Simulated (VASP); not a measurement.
Al3GaN4: relaxation of volume and atoms at fixed shape with PBEsol

Crystal: Al3GaN4.

```
Al Ga N
1.0
     8.81564    0.00000    0.00000
     0.00000    8.81564    0.00000
     0.00000    0.00000    8.81564
Al Ga N
24 8 32
Cartesian
  8.8103 8.8105 8.8102
  0.0458 0.0080 4.4070
  8.8143 4.4017 8.8008
  8.7998 4.4305 4.4033
  4.3854 0.0193 8.7901
  4.3821 0.0020 4.4292
  2.2209 2.1797 0.0234
  2.2128 6.6065 8.8078
  6.5815 2.2323 0.0103
  6.5994 2.1906 4.4148
  6.6467 6.6368 8.8086
  6.6118 6.6025 4.4086
  2.1995 4.4081 2.1824
  2.2306 4.3890 6.6028
  6.6074 8.8130 2.2163
  6.6057 8.8137 6.6298
  6.5954 4.4353 2.2128
  6.6054 4.3909 6.5833
  0.0395 2.1877 6.6122
  8.7954 6.5945 6.6407
  4.4067 2.2150 2.2361
  4.4172 2.2209 6.5629
  4.4011 6.6279 2.2049
  4.4262 6.5895 6.6334
  4.4599 4.3981 8.8040
  4.4173 4.4155 4.3661
  2.1916 2.1856 4.3808
  2.2055 6.5840 4.4165
  2.2248 0.0026 2.1945
  2.2137 8.7912 6.6403
  0.0022 2.1985 2.1960
  8.7893 6.6003 2.1827
  1.1061 1.0864 1.0913
  1.1082 1.1275 5.4788
  1.0798 5.4970 1.1062
  1.0504 5.4967 5.5378
  5.5093 1.1526 1.0887
  5.5018 1.1096 5.5257
  5.5149 5.4884 1.0759
  5.5030 5.4929 5.5259
  3.3118 3.3201 1.1355
  3.3053 3.3583 5.4637
  3.3207 7.7086 1.0894
  3.3345 7.6985 5.5251
  7.6999 3.2854 1.1339
  7.7057 3.3123 5.5105
  7.7401 7.7265 1.1224
  7.7333 7.7266 5.5385
  3.3188 1.0838 3.3065
  3.2763 1.1409 7.7283
  3.2925 5.4798 3.2988
  3.3330 5.5186 7.7525
  7.7007 1.1206 3.3117
  7.6977 1.1119 7.7343
  7.6950 5.5554 3.2890
  7.6874 5.5067 7.7035
  1.0999 3.3079 3.3243
  1.1136 3.2905 7.7029
  1.1125 7.7019 3.2969
  1.1160 7.7220 7.7146
  5.4594 3.2984 3.2943
  5.5170 3.2793 7.6843
  5.4836 7.7076 3.3525
  5.4870 7.7293 7.6822
```

* Program: VASP 6.6.1
* Task: relaxation of volume and atoms at fixed shape
* Functional: PBEsol
* Potentials or basis: VASP PAW PBE potentials, release 64 (Al, Ga_d, N)
* Cutoff: 700 eV
* k mesh: 1 × 1 × 1, shifted
* Occupations: fermi-dirac, width 0.05 eV
* Spin: no spin polarisation
* Dipole correction: no
* Further INCAR settings: LREAL = Auto; ALGO = Normal; EDIFF = 1e-07; ISYM = -1; IBRION = 2; EDIFFG = -0.03; NSW = 100; ISIF = 8

- Relaxed volume: 10.69 Å³/atom
- Relaxed cell: a = 8.811 Å, b = 8.811 Å, c = 8.811 Å, α = 90.00°, β = 90.00°, γ = 90.00°
- Space group after relaxing (to 0.1 Å): P1 (No. 1)
- Energy gained by relaxing: 20.3 meV/atom
- Ionic steps: 14
- Pressure after relaxing: 0.0 GPa
- Largest force after relaxing: 0.019 eV/Å
- Band gap on the k mesh: 4.10 eV

Forces on the atoms (eV/Å):
```
Al  -0.002 -0.006 -0.001
Al  -0.004  0.012 -0.002
Al   0.008 -0.002 -0.003
Al  -0.008  0.001 -0.007
Al   0.000  0.003  0.009
Al   0.013  0.004 -0.013
Al  -0.004  0.012 -0.009
Al  -0.003  0.004  0.014
Al   0.001 -0.006  0.009
Al  -0.002  0.004  0.001
Al  -0.004 -0.001  0.004
Al  -0.001  0.008 -0.010
Al  -0.004 -0.001  0.004
Al  -0.008 -0.001  0.004
Al  -0.004  0.002  0.004
Al  -0.010  0.004 -0.006
Al  -0.006 -0.002  0.006
Al   0.009 -0.002  0.000
Al   0.000  0.011 -0.001
Al   0.009  0.001 -0.005
Al   0.001 -0.006 -0.001
Al  -0.003 -0.012  0.000
Al   0.006  0.006  0.004
Al  -0.004  0.002 -0.001
Ga  -0.012 -0.002 -0.005
Ga  -0.001 -0.007 -0.003
Ga   0.008 -0.003  0.002
Ga   0.003 -0.003  0.006
Ga   0.007  0.002 -0.002
Ga  -0.001  0.010 -0.005
Ga   0.005 -0.001  0.008
Ga   0.004 -0.008  0.001
N    0.005  0.007  0.008
N    0.009 -0.005  0.002
N    0.012 -0.002  0.011
N    0.011 -0.001 -0.006
N   -0.010 -0.004  0.003
N    0.004 -0.009 -0.007
N   -0.018  0.000  0.002
N   -0.014 -0.004 -0.007
N    0.002  0.005 -0.008
N   -0.006  0.006 -0.001
N   -0.001 -0.005  0.004
N   -0.008  0.003 -0.003
N    0.009 -0.002 -0.005
N    0.008 -0.003 -0.002
N    0.002  0.006  0.008
N    0.000 -0.009  0.007
N   -0.009  0.003  0.003
N   -0.004 -0.008  0.005
N   -0.006  0.003  0.002
N   -0.002 -0.006 -0.006
N    0.005  0.001 -0.005
N   -0.002  0.007 -0.008
N    0.010  0.000  0.008
N    0.006 -0.001 -0.006
N    0.007  0.000 -0.001
N    0.005 -0.003  0.002
N    0.004 -0.008 -0.007
N    0.003 -0.008 -0.008
N   -0.003  0.003  0.002
N   -0.004  0.012  0.008
N   -0.006 -0.002  0.000
N   -0.001  0.005  0.002
```

Stress tensor (GPa, compression positive):
```
 0.00 -0.36 -0.35
-0.36  0.06 -0.36
-0.35 -0.36  0.02
```

The path:
```csv
step,energy change (eV),largest force (eV/Å),pressure (GPa),volume (Å³)
1,0.0000,2.0564,0.31,685.11
2,-1.0478,0.8806,-0.76,687.15
3,-1.0947,0.6443,-0.68,686.79
4,-1.2302,0.3458,0.46,682.68
5,-1.2349,0.2957,0.27,683.31
6,-1.2764,0.1569,0.04,684.05
7,-1.2767,0.1616,0.03,684.12
8,-1.2883,0.0727,-0.08,684.48
9,-1.2887,0.0789,-0.11,684.56
10,-1.2932,0.0515,0.06,683.98
11,-1.2935,0.0614,0.11,683.79
12,-1.2954,0.0305,-0.04,684.32
13,-1.2955,0.0339,-0.08,684.47
14,-1.2963,0.0186,0.03,684.09
```

Final structure:
```
Al Ga N
1.0
     8.81125    0.00000    0.00000
     0.00000    8.81125    0.00000
     0.00000    0.00000    8.81125
Al Ga N
24 8 32
Direct
  0.99781 0.99982 0.99842
  0.99684 0.99987 0.50129
  0.99907 0.49988 0.99823
  0.99776 0.49986 0.50159
  0.50175 0.99996 0.99957
  0.50282 0.99998 0.50042
  0.24981 0.25073 0.99900
  0.24967 0.74928 0.99898
  0.74980 0.24913 0.99904
  0.74981 0.24931 0.50086
  0.74989 0.75049 0.99890
  0.74988 0.75078 0.50072
  0.24967 0.49984 0.24827
  0.24846 0.50004 0.75148
  0.74843 0.99990 0.24960
  0.74999 0.99997 0.75021
  0.74994 0.49991 0.24957
  0.75112 0.49995 0.75022
  0.99796 0.25059 0.75102
  0.99779 0.74945 0.75075
  0.50166 0.24951 0.24885
  0.50170 0.24935 0.75071
  0.50157 0.75077 0.24903
  0.50168 0.75046 0.75118
  0.50071 0.50012 0.99996
  0.50215 0.50030 0.50030
  0.24995 0.25089 0.50089
  0.24991 0.74914 0.50113
  0.25141 0.00008 0.24827
  0.24987 0.00008 0.75197
  0.99787 0.25062 0.24910
  0.99805 0.74920 0.24887
  0.12409 0.12488 0.11845
  0.11850 0.12498 0.62561
  0.12708 0.62193 0.12121
  0.12106 0.62209 0.62871
  0.62570 0.12518 0.12442
  0.62564 0.12519 0.62587
  0.62892 0.62830 0.12762
  0.62897 0.62842 0.62902
  0.37262 0.37164 0.12787
  0.37591 0.37585 0.63197
  0.37862 0.87160 0.12065
  0.38135 0.87552 0.62561
  0.87109 0.37844 0.12080
  0.87420 0.37460 0.62546
  0.87116 0.87837 0.12184
  0.87446 0.87490 0.62602
  0.38150 0.12524 0.37562
  0.37882 0.12842 0.87867
  0.37557 0.62490 0.36871
  0.37272 0.62799 0.87169
  0.87125 0.12198 0.37755
  0.87437 0.12507 0.87477
  0.87114 0.62206 0.37841
  0.87421 0.62516 0.87551
  0.12413 0.38142 0.37514
  0.12434 0.37469 0.87504
  0.12168 0.87828 0.37767
  0.12115 0.87166 0.87814
  0.62871 0.37166 0.37203
  0.62856 0.37257 0.87205
  0.62552 0.87479 0.37522
  0.62578 0.87559 0.87504
```

Levels at points of the mesh, in eV from the valence-band top:
```tsv
k point	band 164	band 165	band 166	band 167	band 168	band 169	band 170	band 171	band 172	band 173
(0.25, 0.25, 0.25)	-0.29	-0.24	-0.17	-0.03	0.00	4.10	4.12	4.13	4.44	5.36
```

Run time: 69 min on 1 thread of Intel(R) Xeon(R) 6975P-C (Granite Rapids), with other jobs on the host, peak memory 1.2 GiB.

Caveat: the PAW data sets were made with another functional, which shifts forces and pressure a little; a shifted mesh leaves out Γ, where band edges can lie. A k mesh can miss the band edges.
